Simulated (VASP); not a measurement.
# SnO (P4/nmm) in VASP: notebook

The runs below take SnO through single point, with BLYP, r2SCAN-based global hybrid with 35 % exact exchange, PBEsol.

Everything below comes from runs of VASP 6.6.1. Logs are shortened: lines on timing, memory, paths and dates and some standing lists are left out, and cuts for length are marked.

## 1. The cell of the first run

The structure is tetragonal, space group P4/nmm (No. 129). The conventional cell has a = 3.814 Å, b = 3.814 Å, c = 4.887 Å, α = 90.00°, β = 90.00°, γ = 90.00°. Sn (site symmetry 4mm) has 4 O at 2.23 Å within 2.9 Å. Within 2.9 Å of O (site symmetry -4m2) lie 4 Sn at 2.23 Å and 4 O at 2.70 Å.

## 2. Single point, BLYP

File INCAR:

```
PREC = Accurate
ENCUT = 1340
EDIFF = 1E-6
ISMEAR = -1
SIGMA = 0.05
LREAL = F
LASPH = T
NELM = 120
ALGO = Normal
ISIF = 2
LWAVE = F
LCHARG = F
GGA = B5
ALDAX = 1.0
AGGAX = 1.0
AGGAC = 1.0
ALDAC = 0.0
NBANDS = 28
GGA_COMPAT = F
```

File KPOINTS:

```
regular mesh
0
Gamma
  4 4 3
```

File POSCAR:

```
SnO
1.0
    3.8136952200      0.0000000000      0.0000000000
    0.0000000000      3.8136952200      0.0000000000
    0.0000000000      0.0000000000      4.8869133000
Sn O
2 2
Direct
    0.5000000000      0.0000000000      0.7646261400
    0.0000000000      0.5000000000      0.2353738600
    0.0000000000      0.0000000000      0.0000000000
    0.5000000000      0.5000000000      0.0000000000
```

Potentials or basis: VASP PAW PBE potentials, release 64 (Sn_d, O_h).

Started as:

```sh
> cat potpaw_PBE.64/Sn_d/POTCAR potpaw_PBE.64/O_h/POTCAR > POTCAR
> mpirun -np 1 vasp_std > vasp.out
```

OUTCAR:

```text
PREC = Accurate
   ENCUT = 1340
   EDIFF = 1E-6
   ISMEAR = -1
   LREAL = F
   LASPH = T
   NELM = 120
   ISIF = 2
   GGA = B5

 ion  position               nearest neighbor table
   1  0.500  0.000  0.765-   3 2.23   4 2.23   4 2.23   3 2.23   2 3.54   2 3.54   2 3.54   2 3.54
                             2 3.74   2 3.74   2 3.74   2 3.74
   2  0.000  0.500  0.235-   3 2.23   4 2.23   3 2.23   4 2.23   1 3.54   1 3.54   1 3.54   1 3.54
                             1 3.74   1 3.74   1 3.74   1 3.74
   3  0.000  0.000  0.000-   1 2.23   2 2.23   2 2.23   1 2.23
   4  0.500  0.500  0.000-   1 2.23   2 2.23   1 2.23   2 2.23

  LATTYP: Found a simple tetragonal cell.
 ALAT       =     3.8136952200
 C/A-ratio  =     1.2814116016

  Lattice vectors:

 A1 = (   3.8136952200,   0.0000000000,   0.0000000000)
 A2 = (   0.0000000000,   3.8136952200,   0.0000000000)
 A3 = (   0.0000000000,   0.0000000000,   4.8869133000)

Analysis of symmetry for initial positions (statically):
=====================================================================
 Subroutine PRICEL returns:
 Original cell was already a primitive cell.

 Routine SETGRP: Setting up the symmetry group for a
 simple tetragonal supercell.

 Subroutine GETGRP returns: Found 16 space group operations
 (whereof  8 operations were pure point group operations)
 out of a pool of 16 trial point group operations.

The static configuration has the point symmetry D_2d.
 The point group associated with its full space group is D_4h.

Analysis of symmetry for dynamics (positions and initial velocities):
=====================================================================
 Subroutine PRICEL returns:
 Original cell was already a primitive cell.

 Routine SETGRP: Setting up the symmetry group for a
 simple tetragonal supercell.

 Subroutine GETGRP returns: Found 16 space group operations
 (whereof  8 operations were pure point group operations)
 out of a pool of 16 trial point group operations.

The dynamic configuration has the point symmetry D_2d.
 The point group associated with its full space group is D_4h.

 Subroutine INISYM returns: Found 16 space group operations
 (whereof  8 operations are pure point group operations),
 and found     1 'primitive' translations

----------------------------------------------------------------------------------------

                                     Primitive cell

  volume of cell :      71.0766

  direct lattice vectors                    reciprocal lattice vectors
     3.813695220  0.000000000  0.000000000     0.262212878  0.000000000  0.000000000
     0.000000000  3.813695220  0.000000000     0.000000000  0.262212878  0.000000000
     0.000000000  0.000000000  4.886913300     0.000000000  0.000000000  0.204628144

  length of vectors
     3.813695220  3.813695220  4.886913300     0.262212878  0.262212878  0.204628144

  position of ions in fractional coordinates (direct lattice)
     0.500000000  0.000000000  0.764626140
     0.000000000  0.500000000  0.235373860
     0.000000000  0.000000000  0.000000000
     0.500000000  0.500000000  0.000000000

  ion indices of the primitive-cell ions
   primitive index   ion index
                 1           1
                 2           2
                 3           3
                 4           4

----------------------------------------------------------------------------------------

 KPOINTS: regular mesh

Automatic generation of k-mesh.
 Grid dimensions read from file:
 generate k-points for:    4    4    3

 Generating k-lattice:

  Cartesian coordinates                     Fractional coordinates (reciprocal lattice)
     0.065553220  0.000000000  0.000000000     0.250000000  0.000000000  0.000000000
     0.000000000  0.065553220  0.000000000     0.000000000  0.250000000  0.000000000
     0.000000000  0.000000000  0.068209381     0.000000000  0.000000000  0.333333333

  Length of vectors
     0.065553220  0.065553220  0.068209381

  Shift w.r.t. Gamma in fractional coordinates (k-lattice)
     0.000000000  0.000000000  0.000000000

 Subroutine IBZKPT returns following result:
 ===========================================

 Found     12 irreducible k-points:

 Following reciprocal coordinates:
            Coordinates               Weight
  0.000000  0.000000  0.000000      1.000000
  0.250000  0.000000  0.000000      4.000000
  0.500000  0.000000  0.000000      2.000000
  0.250000  0.250000  0.000000      4.000000
  0.500000  0.250000  0.000000      4.000000
  0.500000  0.500000  0.000000      1.000000
  0.000000  0.000000  0.333333      2.000000
  0.250000  0.000000  0.333333      8.000000
  0.500000  0.000000  0.333333      4.000000
  0.250000  0.250000  0.333333      8.000000
  0.500000  0.250000  0.333333      8.000000
  0.500000  0.500000  0.333333      2.000000
   k-points           NKPTS =     12   k-points in BZ     NKDIM =     12   number of bands    NBANDS=     28
   number of dos      NEDOS =    301   number of ions     NIONS =      4
   total plane-waves  NPLWV = 138240
   dimension x,y,z NGX =    48 NGY =   48 NGZ =   60
   dimension x,y,z NGXF=    96 NGYF=   96 NGZF=  120
   ions per type =               2   2
   NGX,Y,Z   is equivalent  to a cutoff of  20.92, 20.92, 20.41 a.u.
   NGXF,Y,Z  is equivalent  to a cutoff of  41.85, 41.85, 40.82 a.u.
 SYSTEM =  unknown system
   PREC   = accura    normal or accurate (medium, high low for compatibility)
   ISTART =      0    job   : 0-new  1-cont  2-samecut
   ICHARG =      2    charge: 1-file 2-atom 10-const
   ISPIN  =      1    spin polarized calculation?
   LNONCOLLINEAR =      F non collinear calculations
   LSORBIT =      F    spin-orbit coupling
   LASPH  =      T    aspherical Exc in radial PAW
   ENCUT  = 1340.0 eV  98.49 Ry    9.92 a.u.  11.38 11.38 14.59*2*pi/ulx,y,z
   NELM   =    120;   NELMIN=  2; NELMDL= -5     # of ELM steps
   EDIFF  = 0.1E-05   stopping-criterion for ELM
   LREAL  =      F    real-space projection
   EDIFFG = 0.1E-04   stopping-criterion for IOM
   NSW    =      0    number of steps for IOM
   IBRION =     -1    ionic relax: 0-MD 1-quasi-New 2-CG
   NFREE  =      0    steps in history (QN), initial steepest desc. (CG)
   ISIF   =      2    stress and relaxation
   ISYM   =      2    0-nonsym 1-usesym 2-fastsym
   POTIM  = 0.5000    time-step for ionic-motion
   TEBEG  =    0.0;   TEEND  =   0.0 temperature during run
   PSTRESS=    0.0 pullay stress
   NELECT =      40.0000    total number of electrons
   NUPDOWN=      -1.0000    fix difference up-down
   EMIN   =  10.00;   EMAX   =-10.00  energy-range for DOS
   EFERMI =   0.00;   METHOD = LEGACY
   ISMEAR =    -1;   SIGMA  =   0.05  broadening in eV -4-tet -1-fermi 0-gaus
   EFERMI_NEDOS =   21; number of points for ismear=-14 and -15
   IALGO  =     38    algorithm
   IMIX   =      4    mixing-type and parameters
     AMIX     =   0.40;   BMIX     =  1.00
     AMIX_MAG =   1.60;   BMIX_MAG =  1.00
  volume/ion in A,a.u.               =      17.77       119.91
  Fermi-wavevector in a.u.,A,eV,Ry     =   1.351614  2.554180 24.855939  1.826860
  Thomas-Fermi vector in A             =   2.479021
   LORBIT       =      0    0 simple, 1 ext, 2 COOP (PROOUT), +10 PAW based schemes
   GGA     = B5    functional components
   LHFCALC =     F    Hartree Fock is set to
   AEXX    =    0.0000 exact exchange contribution
   IVDW    =     0    specifies the selected vdW correction
   LEPSILON=     F    determine dielectric tensor
   LRPA    =     F    only Hartree local field effects (RPA)
 non-spin polarized calculation
  energy-cutoff  :     1340.00
  volume of cell :       71.08
 maximum number of plane-waves:      7945
 NGX is ok and might be reduce to    48

 number of electron      40.0000002 magnetization

 Free energy of the ion-electron system (eV)
  ---------------------------------------------------
  ext. energy  EPLUGINS =         0.00000000
  ---------------------------------------------------
  free energy    TOTEN  =       -20.94018888 eV

  energy without entropy =      -20.93945988  energy(sigma->0) =      -20.93982438

 E-fermi :   7.7088     XC(G=0):  -9.6219

 val. band max:        7.5471940804   @ k =   0.0000   0.0000   0.0000
 cond. band min:       7.9059921494   @ k =   0.5000   0.5000   0.0000
 fundamental gap:      0.3587980691
 Fermi energy:         7.7087850960

 k-point     1 :       0.0000    0.0000    0.0000
  band No.  band energies     occupation
      1     -14.3506      2.00000
      2     -13.9202      2.00000
      3     -13.9192      2.00000
      4     -13.9192      2.00000
      5     -13.8737      2.00000
      6     -13.8647      2.00000
[... 20 lines left out ...]
     27      14.5919      0.00000
     28      15.1828      0.00000

 k-point     2 :       0.2500    0.0000    0.0000
  band No.  band energies     occupation
      1     -14.3171      2.00000
      2     -14.0080      2.00000
      3     -13.9072      2.00000
      4     -13.9065      2.00000
      5     -13.8858      2.00000
      6     -13.8790      2.00000
[... 20 lines left out ...]
     27      15.1090      0.00000
     28      18.1749      0.00000

 k-point     3 :       0.5000    0.0000    0.0000
  band No.  band energies     occupation
      1     -14.2154      2.00000
      2     -14.2154      2.00000
      3     -13.8876      2.00000
      4     -13.8876      2.00000
      5     -13.8825      2.00000
      6     -13.8825      2.00000
[... 20 lines left out ...]
     27      16.3969      0.00000
     28      16.3969      0.00000

 k-point     4 :       0.2500    0.2500    0.0000
  band No.  band energies     occupation
      1     -14.3030      2.00000
      2     -14.1091      2.00000
      3     -13.9139      2.00000
      4     -13.8894      2.00000
      5     -13.8794      2.00000
      6     -13.8791      2.00000
[... 206 lines left out ...]
     27      16.5741      0.00000
     28      17.6007      0.00000

 k-point    11 :       0.5000    0.2500    0.3333
  band No.  band energies     occupation
      1     -14.2432      2.00000
      2     -14.2432      2.00000
      3     -13.8962      2.00000
      4     -13.8962      2.00000
      5     -13.8706      2.00000
      6     -13.8706      2.00000
[... 20 lines left out ...]
     27      16.7844      0.00000
     28      16.7844      0.00000

 k-point    12 :       0.5000    0.5000    0.3333
  band No.  band energies     occupation
      1     -14.2675      2.00000
      2     -14.2675      2.00000
      3     -13.8867      2.00000
      4     -13.8867      2.00000
      5     -13.8571      2.00000
      6     -13.8571      2.00000
[... 20 lines left out ...]
     27      16.9099      0.00000
     28      16.9099      0.00000

------------------------ aborting loop because EDIFF is reached ----------------------------------------

  FORCE on cell =-STRESS in cart. coord.  units (eV):
  Direction    XX          YY          ZZ          XY          YZ          ZX
  --------------------------------------------------------------------------------------
  -------------------------------------------------------------------------------------
  Total        3.9589685      3.9589685      3.2232194      0.0000000      0.0000000      0.0000000
  in kB       89.2413285     89.2413285     72.6563950      0.0000000      0.0000000      0.0000000
  external PRESSURE =      83.7130173 kB  Pullay stress =       0.0000000 kB

 VOLUME and BASIS-vectors are now :
 -----------------------------------------------------------------------------
  energy-cutoff  :     1340.00
  volume of cell :       71.08
      direct lattice vectors                 reciprocal lattice vectors
     3.813695220  0.000000000  0.000000000     0.262212878  0.000000000  0.000000000
     0.000000000  3.813695220  0.000000000     0.000000000  0.262212878  0.000000000
     0.000000000  0.000000000  4.886913300     0.000000000  0.000000000  0.204628144

 POSITION                                       TOTAL-FORCE (eV/Angst)
 -----------------------------------------------------------------------------------
      1.90685      0.00000      3.73666         0.000000      0.000000     -0.649970
      0.00000      1.90685      1.15025        -0.000000      0.000000      0.649970
      0.00000      0.00000      0.00000        -0.000000      0.000000      0.000000
      1.90685      1.90685      0.00000         0.000000      0.000000      0.000000
 -----------------------------------------------------------------------------------
    total drift:                                0.000000      0.000000     -0.000000

  FREE ENERGIE OF THE ION-ELECTRON SYSTEM (eV)
  ---------------------------------------------------
  free  energy   TOTEN  =       -20.9401888787 eV

  energy  without entropy=      -20.9394598755  energy(sigma->0) =      -20.93982438
```

It took 2.5 min on 1 thread of Intel Xeon Platinum 8375C at 2.90GHz (Ice Lake), shared host; peak memory 0.38 GiB.

What came out:

| Property | Result |
| --- | --- |
| Free energy | -20.9402 eV |
| Pressure | 8.4 GPa |
| Largest force | 0.650 eV/Å |
| Band gap on the k mesh | 0.36 eV (least direct gap 2.20 eV) |

Forces in eV/Å, atoms in the order of the input:
```
Sn   0.000  0.000 -0.650
Sn   0.000  0.000  0.650
O    0.000  0.000  0.000
O    0.000  0.000  0.000
```

Stress tensor (GPa, compression positive):
```
8.92 0.00 0.00
0.00 8.92 0.00
0.00 0.00 7.27
```

Levels at points of the mesh, in eV from the valence-band top:
```csv
k point,band 18,band 19,band 20,band 21,band 22,band 23
"(0.00, 0.00, 0.00)",-3.11,-3.11,0.00,2.20,4.38,4.79
"(0.50, 0.00, 0.00)",-4.73,-2.59,-2.59,3.24,3.24,5.93
"(0.50, 0.50, 0.00)",-2.46,-1.90,-1.90,0.36,0.36,4.74
```

Caveat: the k points lie up to 0.43 Å⁻¹ apart; semilocal functionals underestimate gaps, and a narrow one can read as zero; the PAW data sets were made with another functional, which shifts forces and pressure a little; spin-orbit coupling is left out, which moves the levels of the heavy elements.

## 3. Single point, r2SCAN-based global hybrid with 35 % exact exchange

POSCAR is that of step 2.

File INCAR.step1:

```
ALGO = Normal ; EDIFF = 1E-5
ENCUT = 1100 ; GGA = PE
GGA_COMPAT = False ; ISIF = 2
ISMEAR = -1 ; LASPH = True
LCHARG = False ; LREAL = False
LWAVE = True ; NBANDS = 28
NELM = 120 ; PREC = Accurate
SIGMA = 0.05
```

File INCAR.step2:

```
AEXX = 0.35 ; ALGO = Normal
EDIFF = 1E-6 ; ENCUT = 1100
GGA_COMPAT = False ; ISIF = 2
ISMEAR = -1 ; ISTART = 1
LASPH = True ; LCHARG = False
LHFCALC = True ; LMIXTAU = True
LREAL = False ; LWAVE = False
METAGGA = R2SCAN ; NBANDS = 28
NELM = 120 ; PREC = Accurate
PRECFOCK = Normal ; SIGMA = 0.05
```

File KPOINTS:

```
k-points
0
Gamma
  4 4 3
```

Potentials or basis: VASP PAW PBE potentials, release 64 (Sn_d, O_h).

Started as:

```sh
> cat potpaw_PBE.64/Sn_d/POTCAR potpaw_PBE.64/O_h/POTCAR > POTCAR
> cp INCAR.step1 INCAR
> mpirun -np 1 vasp_std > vasp.out
> cp INCAR.step2 INCAR
> mpirun -np 1 vasp_std > vasp.out
```

Run time: 2.8 h. Hardware: 1 thread of AMD EPYC 7R43 (Zen 3), shared host; peak memory 0.42 GiB.

Results (log left out):

| Item | Value |
| --- | --- |
| Free energy | -62.2632 eV |
| Pressure | -3.7 GPa |
| Largest force | 0.573 eV/Å |
| Band gap on the k mesh | 1.78 eV (least direct gap 4.22 eV) |

Forces in eV/Å, atoms in the order of the input:
```
Sn   0.000  0.000  0.573
Sn   0.000  0.000 -0.573
O    0.000  0.000  0.000
O    0.000  0.000  0.000
```

Stress tensor (GPa, compression positive):
```
-4.20  0.00  0.00
 0.00 -4.20  0.00
 0.00  0.00 -2.67
```

Levels at points of the mesh, in eV from the valence-band top:
```csv
k point,band 16,band 17,band 18,band 19,band 20,band 21,band 22,band 23,band 24,band 25
"(0.00, 0.00, 0.00)",-7.94,-5.01,-4.68,-4.68,0.00,4.22,6.35,6.86,6.86,8.14
"(0.50, 0.00, 0.00)",-6.64,-6.53,-6.53,-3.53,-3.53,5.27,5.27,8.37,8.37,8.46
"(0.50, 0.50, 0.00)",-6.80,-3.95,-3.95,-2.48,-2.48,1.78,1.78,6.52,6.52,9.90
```

Caveat: the k points lie up to 0.43 Å⁻¹ apart; the PAW data sets were made with another functional, which shifts forces and pressure a little; spin-orbit coupling is left out, which moves the levels of the heavy elements. A k mesh can miss the band edges.

## 4. Single point, PBEsol

This run uses another cell than the first one, of 12.70 Å³/atom.

File INCAR:

```
ALGO     = Normal         # electronic algorithm
EDIFF    = 1E-6           # SCF threshold, eV
ENCUT    = 520            # plane-wave cutoff, eV
GGA      = PS             # functional
ISIF     = 2              # what is computed and relaxed
ISMEAR   = -1             # smearing method
LASPH    = T              # aspherical terms in the spheres
LCHARG   = T              # write CHGCAR
LELF     = T              # ELF
LREAL    = F              # projectors in reciprocal space
LVHAR    = T            
LWAVE    = F              # write WAVECAR
NBANDS   = 28             # bands
NELM     = 80             # most SCF steps
PREC     = Accurate       # precision mode
SIGMA    = 0.05           # smearing width, eV
```

File KPOINTS:

```
k-points
0
Gamma
  7 7 6
```

File POSCAR:

```
SnO
1.0
    3.5569282073      0.0000000000      0.0000000000
    0.0000000000      3.5569282073      0.0000000000
    0.0000000000      0.0000000000      4.0149785986
Sn O
2 2
Direct
    0.5000000000      0.0000000000      0.7097400029
    0.0000000000      0.5000000000      0.2902599971
    0.0000000000      0.0000000000      0.0000000000
    0.5000000000      0.5000000000      0.0000000000
```

Potentials or basis: VASP PAW PBE potentials, release 64 (Sn_d, O).

Started as:

```sh
> cat potpaw_PBE.64/Sn_d/POTCAR potpaw_PBE.64/O/POTCAR > POTCAR
> mpirun -np 1 vasp_std > vasp.out
```

Run time: 31 s. Hardware: 1 thread of Intel Xeon 6975P-C (Granite Rapids), shared host; peak memory 0.18 GiB.

It converged, with:

* Free energy: -23.0507 eV
* Pressure: 30.6 GPa
* Largest force: 0.113 eV/Å
* Band gap on the k mesh: zero (bands 20 and 21 overlap by 1.73 eV)

Forces in eV/Å, atoms in the order of the input:
```
Sn   0.000  0.000 -0.113
Sn   0.000  0.000  0.113
O    0.000  0.000  0.000
O    0.000  0.000  0.000
```

Stress tensor (GPa, compression positive):
```
30.54  0.00  0.00
 0.00 30.54  0.00
 0.00  0.00 30.68
```

Levels at points of the mesh, in eV from the Fermi level:
```csv
k point,band 18,band 19,band 20,band 21,band 22,band 23
"(0.00, 0.00, 0.00)",-3.66,-3.66,0.38,3.88,3.88,4.02
"(0.00, 0.00, 0.50)",-3.67,-2.64,-0.51,1.33,1.33,2.09
```

Caveat: the cell stands under pressure; the PAW data sets were made with another functional, which shifts forces and pressure a little; spin-orbit coupling is left out, which moves the levels of the heavy elements.

## 5. Overview

```tsv
level	potentials or basis	cell	k mesh	cutoff (eV)	grid for exact exchange (PRECFOCK)	share of exact exchange	gap on the mesh (eV)	pressure (GPa)	largest force (eV/Å)
BLYP	VASP PAW PBE potentials, release 64 (Sn_d, O_h)	a = 3.814, b = 3.814, c = 4.887 Å, 4 atoms, atomic positions A	4 × 4 × 3	1340	-	-	0.36	8.4	0.65
r2SCAN-based global hybrid with 35 % exact exchange	VASP PAW PBE potentials, release 64 (Sn_d, O_h)	a = 3.814, b = 3.814, c = 4.887 Å, 4 atoms, atomic positions A	4 × 4 × 3	1100	Normal	0.35	1.78	-3.7	0.57
PBEsol	VASP PAW PBE potentials, release 64 (Sn_d, O)	a = 3.557, b = 3.557, c = 4.015 Å, 4 atoms, atomic positions B	7 × 7 × 6	520	-	-	none	30.6	0.11
```

Alike in all rows: task single point; no spin polarisation; smearing fermi-dirac 0.05 eV.

Caveats: some runs use coarse meshes; the PAW data sets were made with another functional, which shifts forces and pressure a little; spin-orbit coupling is left out, which moves the levels of the heavy elements; semilocal functionals underestimate gaps, and a narrow one can read as zero (at least some runs); the cell stands under pressure (at least some runs).

Absolute energies hang on the potentials; compare differences alone.

The gap in the log of VASP goes by the Fermi energy; the results here count the filled bands.